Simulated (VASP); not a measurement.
# Tl (P6_3/mmc) in VASP: single point with r2SCAN

Aim: the single point of Tl with r2SCAN.

Program: VASP 6.6.1. These are calculated values, not measurements. Logs are shortened: lines on timing, memory, paths and dates and some standing lists are left out, and cuts for length are marked.

## (1) The cell of the first run

Symmetry: P6_3/mmc, No. 194, hexagonal system. Conventional cell: a = 3.448 Å, b = 3.448 Å, c = 5.764 Å, α = 90.00°, β = 90.00°, γ = 120.00°. Within 4.5 Å of Tl (site symmetry -6m2) lie 12 Tl at 3.45 to 3.50 Å.

## (2) Single point, r2SCAN

Contents of POSCAR:

```
Tl
1.0
    3.4484891904      0.0000000000      0.0000000000
   -1.7242445952      2.9864792436      0.0000000000
    0.0000000000      0.0000000000      5.7638813975
Tl
2
Direct
    0.3333333333      0.6666666667      0.2500000000
    0.6666666667      0.3333333333      0.7500000000
```

Contents of INCAR.step1:

```
SYSTEM = Tl
PREC = Accurate
ENCUT = 550
ISMEAR = -1
SIGMA = 0.05
LREAL = .False.
LASPH = .True.
NELM = 120
NBANDS = 20
GGA = PE
ALGO = Normal
EDIFF = 1E-5
LWAVE = .True.
LCHARG = .False.
GGA_COMPAT = .False.
```

Contents of INCAR.step2:

```
SYSTEM = Tl
PREC = Accurate
ENCUT = 550
EDIFF = 1E-6
ISMEAR = -1
SIGMA = 0.05
LREAL = .False.
LASPH = .True.
NELM = 120
ALGO = Normal
ISIF = 2
LWAVE = .False.
LCHARG = .False.
METAGGA = R2SCAN
LMIXTAU = .True.
NBANDS = 20
ISTART = 1
GGA_COMPAT = .False.
```

Contents of KPOINTS:

```
Automatic mesh
0
Gamma
  9 9 5
  0 0 0
```

Potentials or basis: VASP PAW PBE potentials, release 64 (Tl_d).

The run is started by

```sh
cat potpaw_PBE.64/Tl_d/POTCAR > POTCAR
cp INCAR.step1 INCAR
mpirun -np 1 vasp_std > vasp.out
cp INCAR.step2 INCAR
mpirun -np 1 vasp_std > vasp.out
```

OUTCAR:

```text
SYSTEM = Tl
   PREC = Accurate
   ENCUT = 550
   EDIFF = 1E-6
   ISMEAR = -1
   LREAL = .False.
   LASPH = .True.
   NELM = 120
   ISIF = 2
   METAGGA = R2SCAN
   ISTART = 1

 ion  position               nearest neighbor table
   1  0.333  0.667  0.250-   2 3.50   2 3.50   2 3.50   2 3.50   2 3.50   2 3.50
   2  0.667  0.333  0.750-   1 3.50   1 3.50   1 3.50   1 3.50   1 3.50   1 3.50

  LATTYP: Found a hexagonal cell.
 ALAT       =     3.4484891904
 C/A-ratio  =     1.6714222024

  Lattice vectors:

 A1 = (   3.4484891904,   0.0000000000,   0.0000000000)
 A2 = (  -1.7242445952,   2.9864792436,   0.0000000000)
 A3 = (   0.0000000000,   0.0000000000,   5.7638813975)

Analysis of symmetry for initial positions (statically):
=====================================================================
 Subroutine PRICEL returns:
 Original cell was already a primitive cell.

 Routine SETGRP: Setting up the symmetry group for a
 hexagonal supercell.

 Subroutine GETGRP returns: Found 24 space group operations
 (whereof 12 operations were pure point group operations)
 out of a pool of 24 trial point group operations.

The static configuration has the point symmetry D_3d.
 The point group associated with its full space group is D_6h.

Analysis of symmetry for dynamics (positions and initial velocities):
=====================================================================
 Subroutine PRICEL returns:
 Original cell was already a primitive cell.

 Routine SETGRP: Setting up the symmetry group for a
 hexagonal supercell.

 Subroutine GETGRP returns: Found 24 space group operations
 (whereof 12 operations were pure point group operations)
 out of a pool of 24 trial point group operations.

The dynamic configuration has the point symmetry D_3d.
 The point group associated with its full space group is D_6h.

 Subroutine INISYM returns: Found 24 space group operations
 (whereof 12 operations are pure point group operations),
 and found     1 'primitive' translations

----------------------------------------------------------------------------------------

                                     Primitive cell

  volume of cell :      59.3613

  direct lattice vectors                    reciprocal lattice vectors
     3.448489190  0.000000000  0.000000000     0.289982060  0.167421221  0.000000000
    -1.724244595  2.986479244  0.000000000     0.000000000  0.334842441  0.000000000
     0.000000000  0.000000000  5.763881397     0.000000000  0.000000000  0.173494201

  length of vectors
     3.448489190  3.448489190  5.763881397     0.334842441  0.334842441  0.173494201

  position of ions in fractional coordinates (direct lattice)
     0.333333333  0.666666667  0.250000000
     0.666666667  0.333333333  0.750000000

  ion indices of the primitive-cell ions
   primitive index   ion index
                 1           1
                 2           2

----------------------------------------------------------------------------------------

 KPOINTS: Automatic mesh

Automatic generation of k-mesh.
 Grid dimensions read from file:
 generate k-points for:    9    9    5

 Generating k-lattice:

  Cartesian coordinates                     Fractional coordinates (reciprocal lattice)
     0.032220229  0.018602358  0.000000000     0.111111111  0.000000000  0.000000000
     0.000000000  0.037204716  0.000000000     0.000000000  0.111111111  0.000000000
     0.000000000  0.000000000  0.034698840     0.000000000  0.000000000  0.200000000

  Length of vectors
     0.037204716  0.037204716  0.034698840

  Shift w.r.t. Gamma in fractional coordinates (k-lattice)
     0.000000000  0.000000000  0.000000000

 Subroutine IBZKPT returns following result:
 ===========================================

 Found     36 irreducible k-points:

 Following reciprocal coordinates:
            Coordinates               Weight
  0.000000  0.000000  0.000000      1.000000
  0.111111  0.000000  0.000000      6.000000
  0.222222  0.000000  0.000000      6.000000
  0.333333  0.000000  0.000000      6.000000
  0.444444  0.000000  0.000000      6.000000
  0.111111  0.111111  0.000000      6.000000
[... 16 lines left out ...]
  0.333333  0.222222  0.200000     24.000000
  0.333333  0.333333  0.200000      4.000000
 [... further k-points ...]
   k-points           NKPTS =     36   k-points in BZ     NKDIM =     36   number of bands    NBANDS=     20
   number of dos      NEDOS =    301   number of ions     NIONS =      2
   total plane-waves  NPLWV =  37632
   dimension x,y,z NGX =    28 NGY =   28 NGZ =   48
   dimension x,y,z NGXF=    56 NGYF=   56 NGZF=   96
   ions per type =               2
   NGX,Y,Z   is equivalent  to a cutoff of  13.50, 13.50, 13.84 a.u.
   NGXF,Y,Z  is equivalent  to a cutoff of  27.00, 27.00, 27.69 a.u.
 SYSTEM =  Tl
   PREC   = accura    normal or accurate (medium, high low for compatibility)
   ISTART =      1    job   : 0-new  1-cont  2-samecut
   ICHARG =      0    charge: 1-file 2-atom 10-const
   ISPIN  =      1    spin polarized calculation?
   LNONCOLLINEAR =      F non collinear calculations
   LSORBIT =      F    spin-orbit coupling
   LASPH  =      T    aspherical Exc in radial PAW
   ENCUT  =  550.0 eV  40.42 Ry    6.36 a.u.   6.59  6.59 11.02*2*pi/ulx,y,z
   NELM   =    120;   NELMIN=  2; NELMDL=  0     # of ELM steps
   EDIFF  = 0.1E-05   stopping-criterion for ELM
   LREAL  =      F    real-space projection
[... 7 lines left out ...]
   TEBEG  =    0.0;   TEEND  =   0.0 temperature during run
   PSTRESS=    0.0 pullay stress
   NELECT =      26.0000    total number of electrons
   NUPDOWN=      -1.0000    fix difference up-down
   EMIN   =  10.00;   EMAX   =-10.00  energy-range for DOS
   EFERMI =   0.00;   METHOD = LEGACY
   ISMEAR =    -1;   SIGMA  =   0.05  broadening in eV -4-tet -1-fermi 0-gaus
   EFERMI_NEDOS =   21; number of points for ismear=-14 and -15
   IALGO  =     38    algorithm
   IMIX   =      4    mixing-type and parameters
     AMIX     =   0.40;   BMIX     =  1.00
     AMIX_MAG =   1.60;   BMIX_MAG =  1.00
  volume/ion in A,a.u.               =      29.68       200.29
  Fermi-wavevector in a.u.,A,eV,Ry     =   1.243268  2.349436 21.030739  1.545716
  Thomas-Fermi vector in A             =   2.377586
   LORBIT       =      0    0 simple, 1 ext, 2 COOP (PROOUT), +10 PAW based schemes
   METAGGA = R2SCAN    functional components
   LHFCALC =     F    Hartree Fock is set to
   AEXX    =    0.0000 exact exchange contribution
   IVDW    =     0    specifies the selected vdW correction
   LEPSILON=     F    determine dielectric tensor
   LRPA    =     F    only Hartree local field effects (RPA)
 non-spin polarized calculation
  energy-cutoff  :      550.00
  volume of cell :       59.36
 maximum number of plane-waves:      1764
 NGX is ok and might be reduce to    28

 number of electron      26.0000005 magnetization

 Free energy of the ion-electron system (eV)
  ---------------------------------------------------
  ext. energy  EPLUGINS =         0.00000000
  ---------------------------------------------------
  free energy    TOTEN  =      -106.34078177 eV

  energy without entropy =     -106.32708921  energy(sigma->0) =     -106.33393549

 E-fermi :   6.1880     XC(G=0): -10.6141

 val. band max:        6.1815432276   @ k =   0.3333   0.0000   0.0000
 cond. band min:       6.2949172880   @ k =   0.3333   0.0000   0.4000
 fundamental gap:      0.1133740604
 Fermi energy:         6.1879704734

 k-point     1 :       0.0000    0.0000    0.0000
  band No.  band energies     occupation
      1      -6.1503      2.00000
      2      -5.9949      2.00000
      3      -5.9393      2.00000
      4      -5.9393      2.00000
      5      -5.8977      2.00000
      6      -5.8977      2.00000
[... 12 lines left out ...]
     19      17.3178      0.00000
     20      17.8131      0.00000

 k-point     2 :       0.1111    0.0000    0.0000
  band No.  band energies     occupation
      1      -6.1131      2.00000
      2      -5.9999      2.00000
      3      -5.9216      2.00000
      4      -5.8933      2.00000
      5      -5.8852      2.00000
      6      -5.8465      2.00000
[... 12 lines left out ...]
     19      17.3168      0.00000
     20      18.6960      0.00000

 k-point     3 :       0.2222    0.0000    0.0000
  band No.  band energies     occupation
      1      -6.1391      2.00000
      2      -5.9724      2.00000
      3      -5.9170      2.00000
      4      -5.8974      2.00000
      5      -5.8417      2.00000
      6      -5.7816      2.00000
[... 12 lines left out ...]
     19      16.1489      0.00000
     20      17.7665      0.00000

 k-point     4 :       0.3333    0.0000    0.0000
  band No.  band energies     occupation
      1      -6.2208      2.00000
      2      -6.0347      2.00000
      3      -6.0178      2.00000
      4      -5.8916      2.00000
      5      -5.8146      2.00000
      6      -5.7382      2.00000
[... 12 lines left out ...]
     19      15.3095      0.00000
     20      17.0678      0.00000

 k-point     5 :       0.4444    0.0000    0.0000
  band No.  band energies     occupation
      1      -6.2758      2.00000
      2      -6.0994      2.00000
      3      -6.0807      2.00000
      4      -5.9221      2.00000
      5      -5.7838      2.00000
      6      -5.7540      2.00000
[... 12 lines left out ...]
     19      15.0186      0.00000
     20      16.6120      0.00000

 k-point     6 :       0.1111    0.1111    0.0000
  band No.  band energies     occupation
      1      -6.0682      2.00000
      2      -6.0288      2.00000
      3      -5.8960      2.00000
      4      -5.8688      2.00000
      5      -5.8517      2.00000
      6      -5.8458      2.00000
[... 12 lines left out ...]
     19      17.4747      0.00000
     20      17.6988      0.00000

 k-point     7 :       0.2222    0.1111    0.0000
  band No.  band energies     occupation
      1      -6.1241      2.00000
      2      -5.9915      2.00000
      3      -5.9662      2.00000
      4      -5.8906      2.00000
      5      -5.8739      2.00000
      6      -5.7518      2.00000
[... 12 lines left out ...]
     19      16.2637      0.00000
     20      17.1841      0.00000
[... 277 lines left out ...]
 k-point    20 :       0.3333    0.1111    0.2000
  band No.  band energies     occupation
      1      -6.1757      2.00000
      2      -6.1005      2.00000
      3      -6.0057      2.00000
      4      -5.9206      2.00000
      5      -5.8554      2.00000
      6      -5.7146      2.00000
[... 12 lines left out ...]
     19      16.2894      0.00000
     20      16.8842      0.00000

 k-point    21 :       0.4444    0.1111    0.2000
  band No.  band energies     occupation
      1      -6.1990      2.00000
      2      -6.1407      2.00000
      3      -6.0200      2.00000
      4      -5.9125      2.00000
      5      -5.8964      2.00000
      6      -5.6697      2.00000
[... 12 lines left out ...]
     19      16.1091      0.00000
     20      16.7318      0.00000

 k-point    22 :       0.2222    0.2222    0.2000
  band No.  band energies     occupation
      1      -6.0746      2.00000
      2      -6.0247      2.00000
      3      -5.9767      2.00000
      4      -5.9568      2.00000
      5      -5.8312      2.00000
      6      -5.7479      2.00000
[... 12 lines left out ...]
     19      15.5522      0.00000
     20      18.0910      0.00000

 k-point    23 :       0.3333    0.2222    0.2000
  band No.  band energies     occupation
      1      -6.1000      2.00000
      2      -6.0481      2.00000
      3      -5.9674      2.00000
      4      -5.9119      2.00000
      5      -5.8614      2.00000
      6      -5.7061      2.00000
[... 12 lines left out ...]
     19      14.7479      0.00000
     20      19.3267      0.00000

 k-point    24 :       0.3333    0.3333    0.2000
  band No.  band energies     occupation
      1      -6.0861      2.00000
      2      -5.9855      2.00000
      3      -5.9855      2.00000
      4      -5.7989      2.00000
      5      -5.7989      2.00000
      6      -5.7971      2.00000
[... 12 lines left out ...]
     19      13.8974      0.00000
     20      20.7918      0.00000

 [... further k-points ...]

------------------------ aborting loop because EDIFF is reached ----------------------------------------

  FORCE on cell =-STRESS in cart. coord.  units (eV):
  Direction    XX          YY          ZZ          XY          YZ          ZX
  --------------------------------------------------------------------------------------
  -------------------------------------------------------------------------------------
  Total        0.1769516      0.1769516      0.1880180      0.0000000     -0.0000000      0.0000000
  in kB        4.7759699      4.7759699      5.0746547      0.0000000     -0.0000000      0.0000000
  external PRESSURE =       4.8755315 kB  Pullay stress =       0.0000000 kB

 VOLUME and BASIS-vectors are now :
 -----------------------------------------------------------------------------
  energy-cutoff  :      550.00
  volume of cell :       59.36
      direct lattice vectors                 reciprocal lattice vectors
     3.448489190  0.000000000  0.000000000     0.289982060  0.167421221  0.000000000
    -1.724244595  2.986479244  0.000000000     0.000000000  0.334842441  0.000000000
     0.000000000  0.000000000  5.763881397     0.000000000  0.000000000  0.173494201

 POSITION                                       TOTAL-FORCE (eV/Angst)
 -----------------------------------------------------------------------------------
     -0.00000      1.99099      1.44097         0.000000     -0.000000      0.000000
      1.72424      0.99549      4.32291        -0.000000      0.000000     -0.000000
 -----------------------------------------------------------------------------------
    total drift:                               -0.000000      0.000000      0.000000

  FREE ENERGIE OF THE ION-ELECTRON SYSTEM (eV)
  ---------------------------------------------------
  free  energy   TOTEN  =      -106.3407817711 eV

  energy  without entropy=     -106.3270892127  energy(sigma->0) =     -106.33393549
```

Wall time 4.3 min (1 thread of Intel Xeon 8481C, shared host); peak memory 0.21 GiB.

What came out:

- Free energy: -106.3408 eV
- Pressure: 0.5 GPa
- Band gap on the k mesh: zero (bands 13 and 14 overlap by 3.29 eV)

Levels at points of the mesh, in eV from the Fermi level:
```csv
k point,band 11,band 12,band 13,band 14,band 15,band 16
"(0.00, 0.00, 0.00)",-10.23,-5.86,-2.90,8.49,8.49,9.84
```

Caveat: the PAW data sets were made with another functional, which shifts forces and pressure a little; spin-orbit coupling is left out, which moves the levels of the heavy elements.

The gap in the log of VASP goes by the Fermi energy; the results here count the filled bands.